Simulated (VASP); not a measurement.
# Ni (C2/c) in VASP: single point with BLYP

Aim: the single point of Ni with BLYP.

Program: VASP 6.6.1. These are calculated values, not measurements. Logs are shortened: lines on timing, memory, paths and dates and some standing lists are left out, and cuts for length are marked.

### 1 The cell of the first run

The typed cell holds 2 atoms: a = 4.426 Å, b = 4.426 Å, c = 2.522 Å, α = 97.90°, β = 97.90°, γ = 147.48°.

### 2 Single point, BLYP

Input file INCAR:

```
SYSTEM = Ni
AGGAC = 1.0 ; AGGAX = 1.0
ALDAC = 0.0 ; ALDAX = 1.0
ALGO = Normal ; EDIFF = 1E-6
ENCUT = 520 ; GGA = B5
ISIF = 2 ; ISMEAR = -1
LASPH = .TRUE. ; LCHARG = .TRUE.
LELF = .TRUE. ; LREAL = .FALSE.
LVHAR = .TRUE. ; LWAVE = .FALSE.
NBANDS = 17 ; NELM = 60
PREC = Accurate ; SIGMA = 0.1
```

Input file KPOINTS:

```
k-points
0
G
  24 24 23
  0 0 0
```

Input file POSCAR:

```
Ni
1.0
   -3.0044417596      3.0050237439      1.2392674271
    3.0050237439     -3.0044417596      1.2392674271
    1.5537054341      1.5537054341     -1.2382015218
Ni
2
Direct
    0.0000295281      0.9999704719      0.0000000000
    0.7499704719      0.2500295281      0.5000000000
```

Potentials or basis: VASP PAW PBE potentials, release 64 (Ni).

Launch:

```
$ cat potpaw_PBE.64/Ni/POTCAR > POTCAR
$ mpirun -np 1 vasp_std > vasp.out
```

OUTCAR:

```text
SYSTEM = Ni
   EDIFF = 1E-6
   ENCUT = 520
   GGA = B5
   ISIF = 2
   ISMEAR = -1
   LASPH = .TRUE.
   LREAL = .FALSE.
   NELM = 60
   PREC = Accurate

 ion  position               nearest neighbor table
   1  0.000  1.000  0.000-   2 2.47   2 2.47   2 2.47   2 2.47   2 3.03   2 3.03   2 3.03   2 3.03

   2  0.750  0.250  0.500-   1 2.47   1 2.47   1 2.47   1 2.47   1 3.03   1 3.03   1 3.03   1 3.03

  LATTYP: Found a base centered monoclinic cell.
 ALAT       =     2.4785349909
 B/A-ratio  =     3.4289076608
 C/A-ratio  =     1.0175893769
 COS(beta)  =    -0.4906453564

  Lattice vectors:

 A1 = (  -3.0044417596,   3.0050237439,   1.2392674271)
 A2 = (   3.0050237439,  -3.0044417596,   1.2392674271)
 A3 = (   1.5537054341,   1.5537054341,  -1.2382015218)

Analysis of symmetry for initial positions (statically):
=====================================================================
 Subroutine PRICEL returns:
 Original cell was already a primitive cell.

 Routine SETGRP: Setting up the symmetry group for a
 base centered monoclinic supercell.

 Subroutine GETGRP returns: Found  4 space group operations
 (whereof  2 operations were pure point group operations)
 out of a pool of  4 trial point group operations.

The static configuration has the point symmetry C_2 .
 The point group associated with its full space group is C_2h.

Analysis of symmetry for dynamics (positions and initial velocities):
=====================================================================
 Subroutine PRICEL returns:
 Original cell was already a primitive cell.

 Routine SETGRP: Setting up the symmetry group for a
 base centered monoclinic supercell.

 Subroutine GETGRP returns: Found  4 space group operations
 (whereof  2 operations were pure point group operations)
 out of a pool of  4 trial point group operations.

The dynamic configuration has the point symmetry C_2 .
 The point group associated with its full space group is C_2h.

 Subroutine INISYM returns: Found  4 space group operations
 (whereof  2 operations are pure point group operations),
 and found     1 'primitive' translations

----------------------------------------------------------------------------------------

                                     Primitive cell

  volume of cell :      23.1463

  direct lattice vectors                    reciprocal lattice vectors
    -3.004441760  3.005023744  1.239267427     0.077535111  0.243939261  0.403388682
     3.005023744 -3.004441760  1.239267427     0.243939261  0.077535111  0.403388682
     1.553705434  1.553705434 -1.238201522     0.321751114  0.321751114 -0.000151101

  length of vectors
     4.426355357  4.426355357  2.522130877     0.477745209  0.477745209  0.455024814

  position of ions in fractional coordinates (direct lattice)
     0.000029528  0.999970472  0.000000000
     0.749970472  0.250029528  0.500000000

  ion indices of the primitive-cell ions
   primitive index   ion index
                 1           1
                 2           2

----------------------------------------------------------------------------------------

 KPOINTS: k-points

Automatic generation of k-mesh.
 Grid dimensions read from file:
 generate k-points for:   24   24   23

 Generating k-lattice:

  Cartesian coordinates                     Fractional coordinates (reciprocal lattice)
     0.003230630  0.010164136  0.016807862     0.041666667  0.000000000 -0.000000000
     0.010164136  0.003230630  0.016807862     0.000000000  0.041666667 -0.000000000
     0.013989179  0.013989179 -0.000006570     0.000000000  0.000000000  0.043478261

  Length of vectors
     0.019906050  0.019906050  0.019783688

  Shift w.r.t. Gamma in fractional coordinates (k-lattice)
     0.000000000  0.000000000  0.000000000

 Subroutine IBZKPT returns following result:
 ===========================================

 Found   3457 irreducible k-points:

 Following reciprocal coordinates:
            Coordinates               Weight
  0.000000  0.000000  0.000000      1.000000
  0.041667  0.000000 -0.000000      4.000000
  0.083333  0.000000  0.000000      4.000000
  0.125000  0.000000 -0.000000      4.000000
  0.166667  0.000000 -0.000000      4.000000
  0.208333  0.000000 -0.000000      4.000000
[... 16 lines left out ...]
  0.416667  0.041667 -0.000000      4.000000
  0.458333  0.041667 -0.000000      4.000000
 [... further k-points ...]
   k-points           NKPTS =   3457   k-points in BZ     NKDIM =   3457   number of bands    NBANDS=     17
   number of dos      NEDOS =    301   number of ions     NIONS =      2
   total plane-waves  NPLWV =  25920
   dimension x,y,z NGX =    36 NGY =   36 NGZ =   20
   dimension x,y,z NGXF=    72 NGYF=   72 NGZF=   40
   ions per type =               2
   NGX,Y,Z   is equivalent  to a cutoff of  13.52, 13.52, 13.18 a.u.
   NGXF,Y,Z  is equivalent  to a cutoff of  27.04, 27.04, 26.37 a.u.
 SYSTEM =  Ni
   PREC   = accura    normal or accurate (medium, high low for compatibility)
   ISTART =      0    job   : 0-new  1-cont  2-samecut
   ICHARG =      2    charge: 1-file 2-atom 10-const
   ISPIN  =      1    spin polarized calculation?
   LNONCOLLINEAR =      F non collinear calculations
   LSORBIT =      F    spin-orbit coupling
   LASPH  =      T    aspherical Exc in radial PAW
   ENCUT  =  520.0 eV  38.22 Ry    6.18 a.u.   8.23  8.23  4.69*2*pi/ulx,y,z
   NELM   =     60;   NELMIN=  2; NELMDL= -5     # of ELM steps
   EDIFF  = 0.1E-05   stopping-criterion for ELM
   LREAL  =      F    real-space projection
[... 7 lines left out ...]
   TEBEG  =    0.0;   TEEND  =   0.0 temperature during run
   PSTRESS=    0.0 pullay stress
   NELECT =      20.0000    total number of electrons
   NUPDOWN=      -1.0000    fix difference up-down
   EMIN   =  10.00;   EMAX   =-10.00  energy-range for DOS
   EFERMI =   0.00;   METHOD = LEGACY
   ISMEAR =    -1;   SIGMA  =   0.10  broadening in eV -4-tet -1-fermi 0-gaus
   EFERMI_NEDOS =   21; number of points for ismear=-14 and -15
   IALGO  =     38    algorithm
   IMIX   =      4    mixing-type and parameters
     AMIX     =   0.40;   BMIX     =  1.00
     AMIX_MAG =   1.60;   BMIX_MAG =  1.00
  volume/ion in A,a.u.               =      11.57        78.10
  Fermi-wavevector in a.u.,A,eV,Ry     =   1.559282  2.946615 33.080649  2.431359
  Thomas-Fermi vector in A             =   2.662663
   LORBIT       =      0    0 simple, 1 ext, 2 COOP (PROOUT), +10 PAW based schemes
   GGA     = B5    functional components
   LHFCALC =     F    Hartree Fock is set to
   AEXX    =    0.0000 exact exchange contribution
   IVDW    =     0    specifies the selected vdW correction
   LEPSILON=     F    determine dielectric tensor
   LRPA    =     F    only Hartree local field effects (RPA)
 non-spin polarized calculation
  energy-cutoff  :      520.00
  volume of cell :       23.15
 maximum number of plane-waves:       641
 NGX is ok and might be reduce to    36
   NGX = 17   NGY = 17   NGZ =  9

 number of electron      19.9999992 magnetization

 Free energy of the ion-electron system (eV)
  ---------------------------------------------------
  ext. energy  EPLUGINS =         0.00000000
  ---------------------------------------------------
  free energy    TOTEN  =        -9.08907481 eV

  energy without entropy =       -8.91402344  energy(sigma->0) =       -9.00154912

 E-fermi :   8.8258     XC(G=0): -12.2968

 val. band max:        8.8256162571   @ k =  -0.3333  -0.4167   0.3043
 cond. band min:       8.8259158813   @ k =  -0.2917   0.5000   0.3913
 fundamental gap:      0.0002996243
 Fermi energy:         8.8258329936

 k-point     1 :       0.0000    0.0000    0.0000
  band No.  band energies     occupation
      1       0.5405      2.00000
      2       4.7208      2.00000
      3       6.7134      2.00000
      4       7.0267      2.00000
      5       7.3486      2.00000
      6       7.3648      2.00000
[... 9 lines left out ...]
     16      33.7814      0.00000
     17      34.5330      0.00000

 k-point     2 :       0.0417    0.0000   -0.0000
  band No.  band energies     occupation
      1       0.6045      2.00000
      2       4.7585      2.00000
      3       6.7261      2.00000
      4       7.0417      2.00000
      5       7.3356      2.00000
      6       7.3534      2.00000
[... 9 lines left out ...]
     16      33.0168      0.00000
     17      33.6763      0.00000

 k-point     3 :       0.0833    0.0000    0.0000
  band No.  band energies     occupation
      1       0.7949      2.00000
      2       4.8680      2.00000
      3       6.7583      2.00000
      4       7.0693      2.00000
      5       7.2836      2.00000
      6       7.3399      2.00000
[... 9 lines left out ...]
     16      31.7387      0.00000
     17      32.9524      0.00000

 k-point     4 :       0.1250    0.0000   -0.0000
  band No.  band energies     occupation
      1       1.1078      2.00000
      2       5.0370      2.00000
      3       6.7717      2.00000
      4       7.0588      2.00000
      5       7.1185      2.00000
      6       7.2249      2.00000
[... 9 lines left out ...]
     16      30.1391      0.00000
     17      32.4570      0.00000
[... 343 lines left out ...]
      1       4.7089      2.00000
      2       5.3797      2.00000
      3       5.6269      2.00000
      4       6.5754      2.00000
      5       7.2334      2.00000
      6       7.5186      2.00000
[... 9 lines left out ...]
     16      25.0868      0.00000
     17      28.0366      0.00000

 k-point    23 :       0.4167    0.0417   -0.0000
  band No.  band energies     occupation
      1       4.8829      2.00000
      2       5.3105      2.00000
      3       5.5975      2.00000
      4       6.5388      2.00000
      5       7.3966      2.00000
      6       7.5608      1.99999
[... 9 lines left out ...]
     16      24.8458      0.00000
     17      27.3788      0.00000

 k-point    24 :       0.4583    0.0417   -0.0000
  band No.  band energies     occupation
      1       4.9502      2.00000
      2       5.2637      2.00000
      3       5.5949      2.00000
      4       6.5165      2.00000
      5       7.4303      2.00000
      6       7.6700      1.99998
[... 9 lines left out ...]
     16      24.7674      0.00000
     17      26.5442      0.00000

 [... further k-points ...]

------------------------ aborting loop because EDIFF is reached ----------------------------------------

  FORCE on cell =-STRESS in cart. coord.  units (eV):
  Direction    XX          YY          ZZ          XY          YZ          ZX
  --------------------------------------------------------------------------------------
  -------------------------------------------------------------------------------------
  Total        0.0252229      0.0252229      0.0404028      0.0113091     -0.0047690     -0.0047690
  in kB        1.7459202      1.7459202      2.7966675      0.7828137     -0.3301091     -0.3301121
  external PRESSURE =       2.0961693 kB  Pullay stress =       0.0000000 kB

 VOLUME and BASIS-vectors are now :
 -----------------------------------------------------------------------------
  energy-cutoff  :      520.00
  volume of cell :       23.15
      direct lattice vectors                 reciprocal lattice vectors
    -3.004441760  3.005023744  1.239267427     0.077535111  0.243939261  0.403388682
     3.005023744 -3.004441760  1.239267427     0.243939261  0.077535111  0.403388682
     1.553705434  1.553705434 -1.238201522     0.321751114  0.321751114 -0.000151101

 POSITION                                       TOTAL-FORCE (eV/Angst)
 -----------------------------------------------------------------------------------
      3.00485     -3.00426      1.23927         0.001377     -0.001377     -0.000000
     -0.72505      2.27933      0.62017        -0.001377      0.001377      0.000000
 -----------------------------------------------------------------------------------
    total drift:                               -0.000000     -0.000000      0.000000

  FREE ENERGIE OF THE ION-ELECTRON SYSTEM (eV)
  ---------------------------------------------------
  free  energy   TOTEN  =        -9.0890748080 eV

  energy  without entropy=       -8.9140234405  energy(sigma->0) =       -9.00154912
```

Run time: 58 min. Hardware: 1 thread of Oxide Virtual Turin-like, shared host; peak memory 1.1 GiB.

Results:

```yaml
Free_energy: -9.0891 eV
Pressure: 0.2 GPa
Band_gap_on_the_k_mesh: zero (bands 10 and 11 overlap by 0.71 eV)
```

Stress tensor (GPa, compression positive):
```
 0.17  0.08 -0.03
 0.08  0.17 -0.03
-0.03 -0.03  0.28
```

Levels at points of the mesh, in eV from the Fermi level:
| k point | band 8 | band 9 | band 10 | band 11 | band 12 | band 13 |
| --- | --- | --- | --- | --- | --- | --- |
| (0.00, 0.00, 0.00) | -1.20 | -0.54 | -0.51 | -0.12 | -0.04 | 5.18 |
| (0.50, 0.00, 0.00) | -0.35 | 0.03 | 0.12 | 1.48 | 4.03 | 5.46 |
| (0.50, 0.50, 0.00) | -1.24 | -1.03 | -1.02 | -0.11 | -0.11 | 13.25 |

Caveat: the PAW data sets were made with another functional, which shifts forces and pressure a little; the run has no spin polarisation. Spin polarisation is off, so any magnetic state and its effect on volume and gap are missing.
